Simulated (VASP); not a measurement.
The system is TePt.

```
CELL_PARAMETERS angstrom
0.00000 2.87303 2.87303
2.87303 0.00000 2.87303
2.87303 2.87303 0.00000
ATOMIC_POSITIONS crystal
Te 0.75000 0.75000 0.75000
Pt 0.00000 0.00000 0.00000
```

- Program: VASP 6.6.1
- Task: relaxation of cell and atoms
- Functional: BLYP
- Dispersion: D3(BJ)
- Potentials or basis: VASP PAW PBE potentials, release 64 (Te, Pt)
- Cutoff: 500 eV
- k mesh: 8 × 8 × 8
- Occupations: fermi-dirac, width 0.05 eV
- Spin: no spin polarisation

At the start: pressure 15.8 GPa; volume 23.71 Å³/atom.

Q: How do energy, volume and symmetry change on relaxing?

A: Over 18 steps the energy falls by 135.1 meV/atom and the volume is 26.82 Å³/atom (+13.1 %); space group F-43m (No. 216, to 0.1 Å) before and after.

Step by step:
```tsv
step	energy change (eV)	largest force (eV/Å)	pressure (GPa)	volume (Å³)
1	0.0000	0.0000	15.78	47.43
2	0.2166	0.0000	-10.85	65.33
3	-0.2695	0.0000	-0.60	54.02
4	-0.2702	0.0000	-0.12	53.73
5	-0.2702	0.0000	0.11	53.60
6	-0.2702	0.0000	0.11	53.60
7	-0.2702	0.0000	0.10	53.61
8	-0.2702	0.0000	0.10	53.61
9	-0.2702	0.0000	0.10	53.61
10	-0.2702	0.0000	0.10	53.61
11	-0.2702	0.0000	0.10	53.61
12	-0.2702	0.0000	0.10	53.61
13	-0.2702	0.0000	0.10	53.61
14	-0.2702	0.0000	0.10	53.61
15	-0.2702	0.0000	0.10	53.61
16	-0.2702	0.0000	0.09	53.62
17	-0.2702	0.0000	0.07	53.63
18	-0.2702	0.0000	0.03	53.65
```

Final structure:
```xyz
2
Lattice="0.0000 2.9935 2.9935 2.9935 0.0000 2.9935 2.9935 2.9935 0.0000" Properties=species:S:1:pos:R:3 pbc="T T T"
Te    4.4902    4.4902    4.4902
Pt    0.0000    0.0000    0.0000
```

Caveat: the dispersion term is far too large for a dense solid, which distorts pressure and volume; the PAW data sets were made with another functional, which shifts forces and pressure a little.

The BLYP+D3(BJ) cell relaxation behind this (2 atoms in its input) took 13 min on one MPI rank of Intel Xeon 8481C. The command was `mpirun -np 1 vasp_std > vasp.out`. The host was shared with other jobs, which can slow a run.
